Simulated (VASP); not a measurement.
Set up this calculation in VASP 6.6.1, as the native input.

```yaml
Task: single point
Functional: PBE
Potentials_or_basis: VASP PAW PBE potentials, release 64 (V_sv, N)
Cutoff: 520 eV
k_mesh: 12 × 12 × 12
Occupations: gaussian, width 0.1 eV
Spin: no spin polarisation
Dipole_correction: no
Further_INCAR_settings: ALGO = Normal; EDIFF = 1e-06; NBANDS = 32
```

The structure of VN2 lies in POSCAR:

```
VN2
1.0
   -2.1507500000      2.1507500000      2.4913500000
    2.1507500000     -2.1507500000      2.4913500000
    2.1507500000      2.1507500000     -2.4913500000
V N
2 4
Direct
    0.2500000000      0.2500000000      0.0000000000
    0.7500000000      0.7500000000      0.0000000000
    0.1151000000      0.6151000000      0.7302000000
    0.6151000000      0.8849000000      0.5000000000
    0.8849000000      0.3849000000      0.2698000000
    0.3849000000      0.1151000000      0.5000000000
```

These files were run (other wordings do the same):

INCAR

```
SYSTEM = VN2
  ALGO = Normal
  EDIFF = 1E-6
  ENCUT = 520
  GGA = PE
  ISIF = 2
  ISMEAR = 0
  LASPH = .True.
  LCHARG = .False.
  LREAL = .False.
  LWAVE = .False.
  NBANDS = 32
  NELM = 80
  PREC = Accurate
  SIGMA = 0.1
```

KPOINTS

```
k-points
0
Gamma
  12 12 12
  0 0 0
```

Potentials or basis: VASP PAW PBE potentials, release 64 (V_sv, N).

Command:

```bash
$ cat potpaw_PBE.64/V_sv/POTCAR potpaw_PBE.64/N/POTCAR > POTCAR
$ mpirun -np 1 vasp_std > vasp.out
```

Results of the run:

```
Pressure               : -0.3 GPa
Largest force          : 0.369 eV/Å
Band gap on the k mesh : zero (bands 23 and 24 overlap by 0.38 eV)
```

Caveat: the run has no spin polarisation.

It took 2.9 min on 1 thread of Intel(R) Xeon(R) Platinum 8559C (Emerald Rapids), with other jobs on the host, peak memory 0.3 GiB.
